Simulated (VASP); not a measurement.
# TiC in VASP: single point with PBEsol

Aim: the single point of TiC with PBEsol.

Program: VASP 6.6.1. These are calculated values, not measurements. Logs are shortened: lines on timing, memory, paths and dates and some standing lists are left out, and cuts for length are marked.

## 1. The cell of the first run

The typed cell holds 2 atoms: a = 2.973 Å, b = 2.973 Å, c = 3.019 Å, α = 60.51°, β = 60.51°, γ = 90.00°.

## 2. Single point, PBEsol

INCAR

```
SYSTEM = TiC
PREC = Accurate ; ENCUT = 600
EDIFF = 1E-6 ; ISMEAR = 0
SIGMA = 0.1 ; LREAL = .False.
LASPH = .True. ; NELM = 120
ALGO = Normal ; ISIF = 2
LWAVE = .False. ; LCHARG = .True.
GGA = PS ; LELF = .True.
LVHAR = .True. ; NBANDS = 15
GGA_COMPAT = .False.
```

KPOINTS

```
Automatic mesh
0
Gamma
  12 12 16
  0 0 0
```

POSCAR

```
TiC
1.0
    2.9726300465     -0.0000000013     -0.0000886777
   -0.0000000013      2.9726300465     -0.0000886777
    1.4862493456      1.4862493456      2.1669671968
Ti C
1 1
Direct
    0.0000000000      0.0000000000      0.0000000000
    0.5000000000      0.5000000000      0.0000000000
```

Potentials or basis: VASP PAW PBE potentials, release 64 (Ti_sv, C).

Started as:

```sh
$ cat potpaw_PBE.64/Ti_sv/POTCAR potpaw_PBE.64/C/POTCAR > POTCAR
$ mpirun -np 1 vasp_std > vasp.out
```

OUTCAR:

```text
SYSTEM = TiC
   PREC = Accurate
   ENCUT = 600
   EDIFF = 1E-6
   ISMEAR = 0
   LREAL = .False.
   LASPH = .True.
   NELM = 120
   ISIF = 2
   GGA = PS

 ion  position               nearest neighbor table
   1  0.000  0.000  0.000-   2 2.10   2 2.10   2 2.10   2 2.10   2 2.17   2 2.17
   2  0.500  0.500  0.000-   1 2.10   1 2.10   1 2.10   1 2.10   1 2.17   1 2.17

  LATTYP: Found a base centered monoclinic cell.
 ALAT       =     4.2039337296
 B/A-ratio  =     1.0000000000
 C/A-ratio  =     0.7181077642
 COS(beta)  =    -0.6962132758

  Lattice vectors:

 A1 = (  -2.9726300465,   0.0000000013,   0.0000886777)
 A2 = (   0.0000000013,  -2.9726300465,   0.0000886777)
 A3 = (   1.4862493456,   1.4862493456,   2.1669671968)

Analysis of symmetry for initial positions (statically):
=====================================================================
 Subroutine PRICEL returns:
 Original cell was already a primitive cell.

 Routine SETGRP: Setting up the symmetry group for a
 base centered monoclinic supercell.

 Subroutine GETGRP returns: Found  4 space group operations
 (whereof  4 operations were pure point group operations)
 out of a pool of  4 trial point group operations.

The static configuration has the point symmetry C_2h.

Analysis of symmetry for dynamics (positions and initial velocities):
=====================================================================
 Subroutine PRICEL returns:
 Original cell was already a primitive cell.

 Routine SETGRP: Setting up the symmetry group for a
 base centered monoclinic supercell.

 Subroutine GETGRP returns: Found  4 space group operations
 (whereof  4 operations were pure point group operations)
 out of a pool of  4 trial point group operations.

The dynamic configuration has the point symmetry C_2h.

 Subroutine INISYM returns: Found  4 space group operations
 (whereof  4 operations are pure point group operations),
 and found     1 'primitive' translations

----------------------------------------------------------------------------------------

                                     Primitive cell

  volume of cell :      19.1493

  direct lattice vectors                    reciprocal lattice vectors
     2.972630046 -0.000000001 -0.000088678     0.336395557 -0.000006882 -0.230717589
    -0.000000001  2.972630046 -0.000088678    -0.000006882  0.336395557 -0.230717589
     1.486249346  1.486249346  2.166967197     0.000013766  0.000013766  0.461455569

  length of vectors
     2.972630048  2.972630048  3.018877451     0.407912462  0.407912462  0.461455569

  position of ions in fractional coordinates (direct lattice)
     0.000000000  0.000000000  0.000000000
     0.500000000  0.500000000  1.000000000

  ion indices of the primitive-cell ions
   primitive index   ion index
                 1           1
                 2           2

----------------------------------------------------------------------------------------

 KPOINTS: Automatic mesh

Automatic generation of k-mesh.
 Grid dimensions read from file:
 generate k-points for:   12   12   16

 Generating k-lattice:

  Cartesian coordinates                     Fractional coordinates (reciprocal lattice)
     0.028032963 -0.000000574 -0.019226466     0.083333333  0.000000000  0.000000000
    -0.000000574  0.028032963 -0.019226466     0.000000000  0.083333333  0.000000000
     0.000000860  0.000000860  0.028840973    -0.000000000 -0.000000000  0.062500000

  Length of vectors
     0.033992705  0.033992705  0.028840973

  Shift w.r.t. Gamma in fractional coordinates (k-lattice)
     0.000000000  0.000000000  0.000000000

 Subroutine IBZKPT returns following result:
 ===========================================

 Found    632 irreducible k-points:

 Following reciprocal coordinates:
            Coordinates               Weight
  0.000000  0.000000  0.000000      1.000000
  0.083333  0.000000 -0.000000      4.000000
  0.166667  0.000000  0.000000      4.000000
  0.250000  0.000000 -0.000000      4.000000
  0.333333  0.000000 -0.000000      4.000000
  0.416667 -0.000000 -0.000000      4.000000
[... 16 lines left out ...]
  0.500000  0.166667 -0.000000      4.000000
 -0.416667  0.166667  0.000000      4.000000
 [... further k-points ...]
   k-points           NKPTS =    632   k-points in BZ     NKDIM =    632   number of bands    NBANDS=     15
   number of dos      NEDOS =    301   number of ions     NIONS =      2
   total plane-waves  NPLWV =  13824
   dimension x,y,z NGX =    24 NGY =   24 NGZ =   24
   dimension x,y,z NGXF=    48 NGYF=   48 NGZF=   48
   ions per type =               1   1
   NGX,Y,Z   is equivalent  to a cutoff of  13.42, 13.42, 13.22 a.u.
   NGXF,Y,Z  is equivalent  to a cutoff of  26.84, 26.84, 26.43 a.u.
 SYSTEM =  TiC
   PREC   = accura    normal or accurate (medium, high low for compatibility)
   ISTART =      0    job   : 0-new  1-cont  2-samecut
   ICHARG =      2    charge: 1-file 2-atom 10-const
   ISPIN  =      1    spin polarized calculation?
   LNONCOLLINEAR =      F non collinear calculations
   LSORBIT =      F    spin-orbit coupling
   LASPH  =      T    aspherical Exc in radial PAW
   ENCUT  =  600.0 eV  44.10 Ry    6.64 a.u.   5.94  5.94  6.03*2*pi/ulx,y,z
   NELM   =    120;   NELMIN=  2; NELMDL= -5     # of ELM steps
   EDIFF  = 0.1E-05   stopping-criterion for ELM
   LREAL  =      F    real-space projection
   EDIFFG = 0.1E-04   stopping-criterion for IOM
   NSW    =      0    number of steps for IOM
   IBRION =     -1    ionic relax: 0-MD 1-quasi-New 2-CG
   NFREE  =      0    steps in history (QN), initial steepest desc. (CG)
   ISIF   =      2    stress and relaxation
   ISYM   =      2    0-nonsym 1-usesym 2-fastsym
   POTIM  = 0.5000    time-step for ionic-motion
   TEBEG  =    0.0;   TEEND  =   0.0 temperature during run
   PSTRESS=    0.0 pullay stress
   NELECT =      16.0000    total number of electrons
   NUPDOWN=      -1.0000    fix difference up-down
   EMIN   =  10.00;   EMAX   =-10.00  energy-range for DOS
   EFERMI =   0.00;   METHOD = LEGACY
   ISMEAR =     0;   SIGMA  =   0.10  broadening in eV -4-tet -1-fermi 0-gaus
   EFERMI_NEDOS =   21; number of points for ismear=-14 and -15
   IALGO  =     38    algorithm
   IMIX   =      4    mixing-type and parameters
     AMIX     =   0.40;   BMIX     =  1.00
     AMIX_MAG =   1.60;   BMIX_MAG =  1.00
  volume/ion in A,a.u.               =       9.57        64.61
  Fermi-wavevector in a.u.,A,eV,Ry     =   1.541928  2.913822 32.348440  2.377543
  Thomas-Fermi vector in A             =   2.647805
   LORBIT       =      0    0 simple, 1 ext, 2 COOP (PROOUT), +10 PAW based schemes
   GGA     = PS    functional components
   LHFCALC =     F    Hartree Fock is set to
   AEXX    =    0.0000 exact exchange contribution
   IVDW    =     0    specifies the selected vdW correction
   LEPSILON=     F    determine dielectric tensor
   LRPA    =     F    only Hartree local field effects (RPA)
 non-spin polarized calculation
 Gauss-broadening in eV      SIGMA  =   0.10
  energy-cutoff  :      600.00
  volume of cell :       19.15
 maximum number of plane-waves:       653
   NGX = 11   NGY = 11   NGZ = 13

 number of electron      16.0000001 magnetization

 Free energy of the ion-electron system (eV)
  ---------------------------------------------------
  ext. energy  EPLUGINS =         0.00000000
  ---------------------------------------------------
  free energy    TOTEN  =       -19.76596860 eV

  energy without entropy =      -19.76452709  energy(sigma->0) =      -19.76524785

 E-fermi :  10.0317     XC(G=0): -13.1677

 val. band max:        9.9894401203   @ k =   0.5000   0.5000   0.5000
 cond. band min:      10.0459227624   @ k =   0.0833  -0.0000   0.1250
 fundamental gap:      0.0564826421
 Fermi energy:        10.0316655760

 k-point     1 :       0.0000    0.0000    0.0000
  band No.  band energies     occupation
      1     -46.1456      2.00000
      2     -22.2633      2.00000
      3     -22.2254      2.00000
      4     -22.2251      2.00000
      5      -2.6298      2.00000
      6      10.5285      0.00000
      7      10.7790      0.00000
      8      10.7791      0.00000
      9      11.6988      0.00000
     10      11.7179      0.00000
     11      11.8397      0.00000
     12      11.8399      0.00000
     13      11.9860      0.00000
     14      21.4057      0.00000
     15      24.1841      0.00000

 k-point     2 :       0.0833    0.0000   -0.0000
  band No.  band energies     occupation
      1     -46.1391      2.00000
      2     -22.2900      2.00000
      3     -22.2479      2.00000
      4     -22.2282      2.00000
      5      -2.4594      2.00000
      6       9.9424      1.79344
      7      10.1645      0.06036
      8      10.3459      0.00001
      9      11.0213      0.00000
     10      11.1069      0.00000
     11      12.1765      0.00000
     12      13.1575      0.00000
     13      13.4004      0.00000
     14      21.6683      0.00000
     15      24.2981      0.00000

 k-point     3 :       0.1667    0.0000    0.0000
  band No.  band energies     occupation
      1     -46.1213      2.00000
      2     -22.4026      2.00000
      3     -22.2682      2.00000
      4     -22.2364      2.00000
      5      -1.9680      2.00000
      6       8.6140      2.00000
      7       9.0774      2.00000
      8       9.2097      2.00000
      9      11.3228      0.00000
     10      11.3899      0.00000
     11      12.6253      0.00000
     12      14.6620      0.00000
     13      14.9593      0.00000
     14      22.1240      0.00000
     15      24.4449      0.00000
[... 343 lines left out ...]
 k-point    23 :       0.5000    0.1667   -0.0000
  band No.  band energies     occupation
      1     -46.0385      2.00000
      2     -22.8005      2.00000
      3     -22.3882      2.00000
      4     -22.3424      2.00000
      5       0.7396      2.00000
      6       4.7177      2.00000
      7       6.9200      2.00000
      8       7.4129      2.00000
      9      12.2985      0.00000
     10      13.3285      0.00000
     11      14.2647      0.00000
     12      17.1814      0.00000
     13      17.8862      0.00000
     14      20.8142      0.00000
     15      25.2466      0.00000

 k-point    24 :      -0.4167    0.1667    0.0000
  band No.  band energies     occupation
      1     -46.0508      2.00000
      2     -22.7338      2.00000
      3     -22.3688      2.00000
      4     -22.3376      2.00000
      5       0.1351      2.00000
      6       5.3699      2.00000
      7       7.1847      2.00000
      8       7.8765      2.00000
      9      11.5791      0.00000
     10      13.2336      0.00000
     11      14.1893      0.00000
     12      16.2083      0.00000
     13      17.9319      0.00000
     14      21.6678      0.00000
     15      25.6812      0.00000

 [... further k-points ...]

------------------------ aborting loop because EDIFF is reached ----------------------------------------

  FORCE on cell =-STRESS in cart. coord.  units (eV):
  Direction    XX          YY          ZZ          XY          YZ          ZX
  --------------------------------------------------------------------------------------
  -------------------------------------------------------------------------------------
  Total        1.7780149      1.7780149      0.0068633     -0.0056723      0.0016390      0.0016390
  in kB      148.7627278    148.7627278      0.5742381     -0.4745870      0.1371338      0.1371341
  external PRESSURE =      99.3665646 kB  Pullay stress =       0.0000000 kB

 VOLUME and BASIS-vectors are now :
 -----------------------------------------------------------------------------
  energy-cutoff  :      600.00
  volume of cell :       19.15
      direct lattice vectors                 reciprocal lattice vectors
     2.972630046 -0.000000001 -0.000088678     0.336395557 -0.000006882 -0.230717589
    -0.000000001  2.972630046 -0.000088678    -0.000006882  0.336395557 -0.230717589
     1.486249346  1.486249346  2.166967197     0.000013766  0.000013766  0.461455569

 POSITION                                       TOTAL-FORCE (eV/Angst)
 -----------------------------------------------------------------------------------
      0.00000      0.00000      0.00000         0.000000     -0.000000      0.000000
      1.48632      1.48632     -0.00009        -0.000000      0.000000      0.000000
 -----------------------------------------------------------------------------------
    total drift:                               -0.000000     -0.000000     -0.000000

  FREE ENERGIE OF THE ION-ELECTRON SYSTEM (eV)
  ---------------------------------------------------
  free  energy   TOTEN  =       -19.7659685981 eV

  energy  without entropy=      -19.7645270932  energy(sigma->0) =      -19.76524785
```

It took 2.2 min on 1 thread of Intel Xeon (Emerald Rapids), shared host; peak memory 0.33 GiB.

What came out:

| Property | Result |
| --- | --- |
| Free energy | -19.7660 eV |
| Pressure | 9.9 GPa |
| Band gap on the k mesh | zero (bands 8 and 9 overlap by 1.28 eV) |

Caveat: the stress differs along the axes, from 0 to 15 GPa; the PAW data sets were made with another functional, which shifts forces and pressure a little.

The gap in the log of VASP goes by the Fermi energy; the results here count the filled bands.